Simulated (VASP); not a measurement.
# Mg (P1) in VASP: a series of runs

The runs below take Mg through single point, with PBE.

Everything below comes from runs of VASP 6.6.1. Logs are shortened: lines on timing, memory, paths and dates and some standing lists are left out, and cuts for length are marked.

### Step 1. The cell of the first run

The typed cell holds 36 atoms: a = 8.730 Å, b = 8.730 Å, c = 9.710 Å, α = 90.00°, β = 90.00°, γ = 120.00°.

### Step 2. Single point, PBE

Input file INCAR:

```
SYSTEM = Mg
PREC = Accurate
ENCUT = 520
EDIFF = 1E-7
ISMEAR = -1
SIGMA = 0.11
LREAL = Auto
LASPH = .TRUE.
NELM = 100
ALGO = Normal
ISIF = 2
LWAVE = .FALSE.
LCHARG = .FALSE.
GGA = PE
NBANDS = 60
```

Input file KPOINTS:

```
regular mesh
0
G
  2 2 1
  0 0 0
```

Input file POSCAR:

```
Mg
1.0
    8.7300020000      0.0000000000      0.0000000000
   -4.3650010000      7.5604040000      0.0000000000
    0.0000000000      0.0000000000      9.7100280000
Mg
36
Direct
   -0.0245385116      0.0684487231      0.0705147297
    0.0740609944      0.2449604545      0.3398445401
   -0.0026540046      0.0428019455      0.5719859922
    0.0695720131      0.2531875281      0.7826753950
   -0.0333040753      0.3946746761      0.0452418881
    0.1046200016      0.6044518256      0.2977643319
    0.0069533223      0.4068962452      0.5695349179
    0.0617980550      0.6017403303      0.7947556897
   -0.0289843015      0.7341274355      0.0541811002
    0.1241201624      0.9575414224      0.3303286046
    0.0031319897      0.7431481175      0.5526760582
    0.1152424149      0.9412063165      0.8047453622
    0.3083441794      0.0842944372      0.0843148959
    0.4552472224      0.3065312383      0.2940053314
    0.3968186736      0.0622056705      0.5520787376
    0.4179540842      0.2660572107      0.7983911066
    0.2920485850      0.3835244783      0.0249226882
    0.4516619278      0.6329688202      0.2708437092
    0.3067643583      0.3464497400      0.5318110308
    0.4052152877      0.5667422005      0.7946218075
    0.2766078132      0.7438226846      0.0530894453
    0.4217117400      0.9700672080      0.2687633856
    0.3178184007      0.7102530500      0.5620787087
    0.4404495123      0.9271991285      0.7978452791
    0.6288828573      0.0495872972      0.0506383710
    0.7878824328      0.2881592042      0.3150351369
    0.6872280110      0.0660943516      0.5423053363
    0.7657286557      0.2861884100      0.7928092483
    0.6463693702      0.3769772092      0.0412563177
    0.7953799389      0.6381140479      0.2876098812
    0.6759963629      0.4143297104      0.5550962366
    0.7814634823      0.6159856008      0.7917690866
    0.6425861394      0.6983224706      0.0322244179
    0.7228530125      0.9255457777      0.3252719766
    0.6306795393      0.6880716956      0.5293496579
    0.7308943732      0.9080202592      0.7780410108
```

Potentials or basis: VASP PAW PBE potentials, release 64 (Mg).

Started as:

```bash
$ cat potpaw_PBE.64/Mg/POTCAR > POTCAR
$ mpirun -np 1 vasp_std > vasp.out
```

OUTCAR:

```text
SYSTEM = Mg
   PREC = Accurate
   ENCUT = 520
   EDIFF = 1E-7
   ISMEAR = -1
   LREAL = Auto
   LASPH = .TRUE.
   NELM = 100
   ISIF = 2
   GGA = PE

 ion  position               nearest neighbor table
   1  0.975  0.068  0.071-  17 2.79  13 2.84   5 2.90   9 2.90   2 2.94  25 2.95  33 3.10   4 3.12
                            34 3.13  10 3.20  12 3.28  36 3.41
   2  0.074  0.245  0.340-  19 2.57  26 2.72   3 2.73  10 2.76   7 2.85   1 2.94  34 2.94   6 3.04
                            14 3.13  18 3.41   5 3.46  17 3.48  27 3.53
   3  0.997  0.043  0.572-   4 2.61  11 2.65  19 2.70   2 2.73  12 2.80  27 2.83  36 2.84  10 2.85
                             7 3.14  34 3.17  35 3.18  15 3.41
   4  0.070  0.253  0.783-   3 2.61   7 2.67  28 2.81  20 2.84  17 2.90  12 2.95  36 2.99  16 2.99
                            19 3.03   8 3.08   1 3.12   5 3.15
   5  0.967  0.395  0.045-  29 2.72  28 2.88  21 2.89   8 2.89  17 2.90   1 2.90   6 2.93   9 2.95
                            26 2.95  25 2.98   4 3.15   2 3.46
   6  0.105  0.604  0.298-  21 2.75  26 2.77  30 2.86  18 2.92   5 2.93  22 3.02  10 3.02  23 3.03
                             7 3.03   2 3.04  11 3.07   9 3.09
   7  0.007  0.407  0.570-   8 2.66   4 2.67  23 2.68  28 2.83   2 2.85  27 2.90  31 2.93  19 2.94
                            11 2.96  26 2.98   6 3.03   3 3.14
   8  0.062  0.602  0.795-  32 2.51   7 2.66  28 2.67  12 2.76  11 2.82   5 2.89  23 2.98  21 3.00
                             9 3.04   4 3.08  24 3.10  20 3.16
   9  0.971  0.734  0.054-  21 2.63  30 2.63  33 2.73   1 2.90  12 2.91  32 2.93   5 2.95  29 2.99
[... 41 lines left out ...]
  30  0.795  0.638  0.288-   9 2.63   6 2.86  10 2.86  35 2.90  34 2.90  14 2.93  18 2.98  33 2.98
                            11 3.02  26 3.03  31 3.10  29 3.11
  31  0.676  0.414  0.555-  35 2.62  32 2.76  15 2.81  28 2.84  11 2.86   7 2.93  26 2.95  19 2.98
                            14 3.04  16 3.07  27 3.09  30 3.10
  32  0.781  0.616  0.792-   8 2.51  31 2.76  36 2.80  28 2.81  11 2.87  12 2.88  33 2.88   9 2.93
                            29 3.03  35 3.07  20 3.09  16 3.12
  33  0.643  0.698  0.032-   9 2.73  18 2.74  29 2.82  32 2.88  17 2.92  20 2.93  36 2.94  30 2.98
                             1 3.10  25 3.13  34 3.34  21 3.42
  34  0.723  0.926  0.325-  18 2.52  27 2.53  35 2.68  22 2.90  30 2.90  26 2.93   2 2.94   1 3.13
                            25 3.14   3 3.17  33 3.34  10 3.37
  35  0.631  0.688  0.529-  31 2.62  34 2.68  23 2.85  18 2.87  30 2.90  19 2.91  36 2.93  11 3.05
                            32 3.07  27 3.09  20 3.09   3 3.18
  36  0.731  0.908  0.778-  24 2.63  27 2.80  32 2.80   3 2.84  20 2.92  35 2.93  33 2.94   4 2.99
                            28 3.16  25 3.23  12 3.23   1 3.41

  LATTYP: Found a hexagonal cell.
 ALAT       =     8.7300020000
 C/A-ratio  =     1.1122595390

  Lattice vectors:

 A1 = (   8.7300020000,   0.0000000000,   0.0000000000)
 A2 = (  -4.3650010000,   7.5604040000,   0.0000000000)
 A3 = (   0.0000000000,   0.0000000000,   9.7100280000)

Analysis of symmetry for initial positions (statically):
=====================================================================
 Subroutine PRICEL returns:
 Original cell was already a primitive cell.

 Routine SETGRP: Setting up the symmetry group for a
 hexagonal supercell.

 Subroutine GETGRP returns: Found  1 space group operations
 (whereof  1 operations were pure point group operations)
 out of a pool of 24 trial point group operations.

The static configuration has the point symmetry C_1 .

Analysis of symmetry for dynamics (positions and initial velocities):
=====================================================================
 Subroutine PRICEL returns:
 Original cell was already a primitive cell.

 Routine SETGRP: Setting up the symmetry group for a
 hexagonal supercell.

 Subroutine GETGRP returns: Found  1 space group operations
 (whereof  1 operations were pure point group operations)
 out of a pool of 24 trial point group operations.

The dynamic configuration has the point symmetry C_1 .

 Subroutine INISYM returns: Found  1 space group operations
 (whereof  1 operations are pure point group operations),
 and found     1 'primitive' translations

----------------------------------------------------------------------------------------

                                     Primitive cell

  volume of cell :     640.8846

  direct lattice vectors                    reciprocal lattice vectors
     8.730002000  0.000000000  0.000000000     0.114547511  0.066134032  0.000000000
    -4.365001000  7.560404000  0.000000000     0.000000000  0.132268064  0.000000000
     0.000000000  0.000000000  9.710028000     0.000000000  0.000000000  0.102986315

  length of vectors
[... 80 lines left out ...]

 KPOINTS: regular mesh

Automatic generation of k-mesh.
 Grid dimensions read from file:
 generate k-points for:    2    2    1

 Generating k-lattice:

  Cartesian coordinates                     Fractional coordinates (reciprocal lattice)
     0.057273755  0.033067016  0.000000000     0.500000000  0.000000000  0.000000000
     0.000000000  0.066134032  0.000000000     0.000000000  0.500000000  0.000000000
     0.000000000  0.000000000  0.102986315     0.000000000  0.000000000  1.000000000

  Length of vectors
     0.066134035  0.066134032  0.102986315

  Shift w.r.t. Gamma in fractional coordinates (k-lattice)
     0.000000000  0.000000000  0.000000000

 Subroutine IBZKPT returns following result:
 ===========================================

 Found      4 irreducible k-points:

 Following reciprocal coordinates:
            Coordinates               Weight
  0.000000  0.000000  0.000000      1.000000
  0.500000  0.000000  0.000000      1.000000
  0.000000  0.500000  0.000000      1.000000
  0.500000  0.500000  0.000000      1.000000
   k-points           NKPTS =      4   k-points in BZ     NKDIM =      4   number of bands    NBANDS=     60
   number of dos      NEDOS =    301   number of ions     NIONS =     36
   total plane-waves  NPLWV = 352800
   dimension x,y,z NGX =    70 NGY =   70 NGZ =   72
   dimension x,y,z NGXF=   140 NGYF=  140 NGZF=  144
   ions per type =              36
   NGX,Y,Z   is equivalent  to a cutoff of  13.33, 13.33, 12.33 a.u.
   NGXF,Y,Z  is equivalent  to a cutoff of  26.66, 26.66, 24.65 a.u.
 SYSTEM =  Mg
   PREC   = accura    normal or accurate (medium, high low for compatibility)
   ISTART =      0    job   : 0-new  1-cont  2-samecut
   ICHARG =      2    charge: 1-file 2-atom 10-const
   ISPIN  =      1    spin polarized calculation?
   LNONCOLLINEAR =      F non collinear calculations
   LSORBIT =      F    spin-orbit coupling
   LASPH  =      T    aspherical Exc in radial PAW
   ENCUT  =  520.0 eV  38.22 Ry    6.18 a.u.  16.23 16.23 18.05*2*pi/ulx,y,z
   NELM   =    100;   NELMIN=  2; NELMDL= -5     # of ELM steps
   EDIFF  = 0.1E-06   stopping-criterion for ELM
   LREAL  =      T    real-space projection
   EDIFFG = 0.1E-05   stopping-criterion for IOM
   NSW    =      0    number of steps for IOM
   IBRION =     -1    ionic relax: 0-MD 1-quasi-New 2-CG
   NFREE  =      0    steps in history (QN), initial steepest desc. (CG)
   ISIF   =      2    stress and relaxation
   ISYM   =      2    0-nonsym 1-usesym 2-fastsym
   POTIM  = 0.5000    time-step for ionic-motion
   TEBEG  =    0.0;   TEEND  =   0.0 temperature during run
   PSTRESS=    0.0 pullay stress
   NELECT =      72.0000    total number of electrons
   NUPDOWN=      -1.0000    fix difference up-down
   EMIN   =  10.00;   EMAX   =-10.00  energy-range for DOS
   EFERMI =   0.00;   METHOD = LEGACY
   ISMEAR =    -1;   SIGMA  =   0.11  broadening in eV -4-tet -1-fermi 0-gaus
   EFERMI_NEDOS =   21; number of points for ismear=-14 and -15
   IALGO  =     38    algorithm
   IMIX   =      4    mixing-type and parameters
     AMIX     =   0.40;   BMIX     =  1.00
     AMIX_MAG =   1.60;   BMIX_MAG =  1.00
  volume/ion in A,a.u.               =      17.80       120.14
  Fermi-wavevector in a.u.,A,eV,Ry     =   0.789937  1.492764  8.490039  0.624000
  Thomas-Fermi vector in A             =   1.895178
   LORBIT       =      0    0 simple, 1 ext, 2 COOP (PROOUT), +10 PAW based schemes
   GGA     = PE    functional components
   LHFCALC =     F    Hartree Fock is set to
   AEXX    =    0.0000 exact exchange contribution
   IVDW    =     0    specifies the selected vdW correction
   LEPSILON=     F    determine dielectric tensor
   LRPA    =     F    only Hartree local field effects (RPA)
 non-spin polarized calculation
  energy-cutoff  :      520.00
  volume of cell :      640.88
 maximum number of plane-waves:     17257
 NGX is ok and might be reduce to    70

 number of electron      72.0000000 magnetization

 Free energy of the ion-electron system (eV)
  ---------------------------------------------------
  ext. energy  EPLUGINS =         0.00000000
  ---------------------------------------------------
  free energy    TOTEN  =       -39.29813861 eV

  energy without entropy =      -38.44283048  energy(sigma->0) =      -38.87048455

 E-fermi :   4.0153     XC(G=0):  -9.3025

 val. band max:        3.9801977417   @ k =   0.0000   0.0000   0.0000
 cond. band min:       4.0300872335   @ k =   0.0000   0.5000   0.0000
 fundamental gap:      0.0498894918
 Fermi energy:         4.0152957577

 k-point     1 :       0.0000    0.0000    0.0000
  band No.  band energies     occupation
      1      -4.0137      2.00000
      2      -2.5062      2.00000
      3      -2.3765      2.00000
      4      -1.5479      2.00000
      5      -1.4541      2.00000
      6      -1.4357      2.00000
[... 193 lines left out ...]
     47       5.6947      0.00000
     48       5.7391      0.00000
 [bands above 48 left out]

------------------------ aborting loop because EDIFF is reached ----------------------------------------

  FORCE on cell =-STRESS in cart. coord.  units (eV):
  Direction    XX          YY          ZZ          XY          YZ          ZX
  --------------------------------------------------------------------------------------
  -------------------------------------------------------------------------------------
  Total       70.9626862     69.9257978     75.1360669     -0.5381993     -1.2563974     -0.8662259
  in kB      177.4029350    174.8107692    187.8361644     -1.3454696     -3.1409266     -2.1655185
  external PRESSURE =     180.0166229 kB  Pullay stress =       0.0000000 kB

 VOLUME and BASIS-vectors are now :
 -----------------------------------------------------------------------------
  energy-cutoff  :      520.00
  volume of cell :      640.88
      direct lattice vectors                 reciprocal lattice vectors
     8.730002000  0.000000000  0.000000000     0.114547511  0.066134032  0.000000000
    -4.365001000  7.560404000  0.000000000     0.000000000  0.132268064  0.000000000
     0.000000000  0.000000000  9.710028000     0.000000000  0.000000000  0.102986315

 POSITION                                       TOTAL-FORCE (eV/Angst)
 -----------------------------------------------------------------------------------
      8.21700      0.51750      0.68470        -0.454058     -0.592356     -0.220881
     -0.42270      1.85200      3.29990        -0.263012      0.610371     -1.612031
      8.52000      0.32360      5.55400        -0.362841     -0.542604     -0.500060
     -0.49780      1.91420      7.59980         0.126283      0.087296      1.350571
      6.71650      2.98390      0.43930         0.537386     -0.151612      0.213312
     -1.72510      4.56990      2.89130         0.127585      0.101792      0.559152
[... 28 lines left out ...]
      2.50240      5.20210      5.14000        -0.074383      0.315618      0.579574
      2.41720      6.86500      7.55480         0.725400      0.352984      0.774690
 -----------------------------------------------------------------------------------
    total drift:                               -0.001676      0.002555      0.001418

  FREE ENERGIE OF THE ION-ELECTRON SYSTEM (eV)
  ---------------------------------------------------
  free  energy   TOTEN  =       -39.2981386131 eV

  energy  without entropy=      -38.4428304808  energy(sigma->0) =      -38.87048455
```

Run time: 9.4 min. Hardware: 1 thread of AMD EPYC 7R43 (Zen 3), shared host; peak memory 0.65 GiB.

Results:

```
Free energy            : -39.2981 eV
Pressure               : 18.0 GPa
Largest force          : 2.565 eV/Å
Band gap on the k mesh : zero (bands 36 and 37 overlap by 0.36 eV)
```

Forces in eV/Å, atoms in the order of the input:
```
Mg  -0.454 -0.592 -0.221
Mg  -0.263  0.610 -1.612
Mg  -0.363 -0.543 -0.500
Mg   0.126  0.087  1.351
Mg   0.537 -0.152  0.213
Mg   0.128  0.102  0.559
Mg  -0.296 -0.310 -1.111
Mg   1.885  0.447  0.728
Mg   0.112  0.200 -0.419
Mg  -0.647  0.004 -0.273
Mg   0.372 -0.672 -0.236
Mg  -0.218  0.231  0.541
Mg  -0.641 -0.289 -2.030
Mg  -0.046  0.430  0.491
Mg  -1.791  0.150 -0.189
Mg   0.601 -0.156 -0.046
Mg  -0.165  0.290  1.073
Mg  -1.141 -1.276  0.204
Mg   0.595  0.816  0.859
Mg  -0.285  1.001 -0.539
Mg   1.310 -0.502 -0.889
Mg   1.469 -0.654  1.999
Mg   0.454  0.354 -0.774
Mg  -0.704  0.154  0.399
Mg   0.961 -0.049 -0.499
Mg  -0.843 -0.113 -0.568
Mg   0.295  0.218  0.839
Mg  -0.430 -1.360  0.245
Mg  -0.307  0.424  0.121
Mg  -0.374 -0.450  0.597
Mg   0.301 -0.696 -0.456
Mg  -1.443  0.064  0.255
Mg  -0.633  0.650 -0.072
Mg   1.245  0.913 -1.393
Mg  -0.074  0.316  0.580
Mg   0.725  0.353  0.775
```

Caveat: the k points lie up to 0.65 Å⁻¹ apart; the atoms stand as in a frame of molecular dynamics; forces of over 1 eV/Å act on the atoms, so gaps and moduli don't describe the material at rest.

(Part 1 of 2 ends here.)

The gap in the log of VASP goes by the Fermi energy; the results here count the filled bands.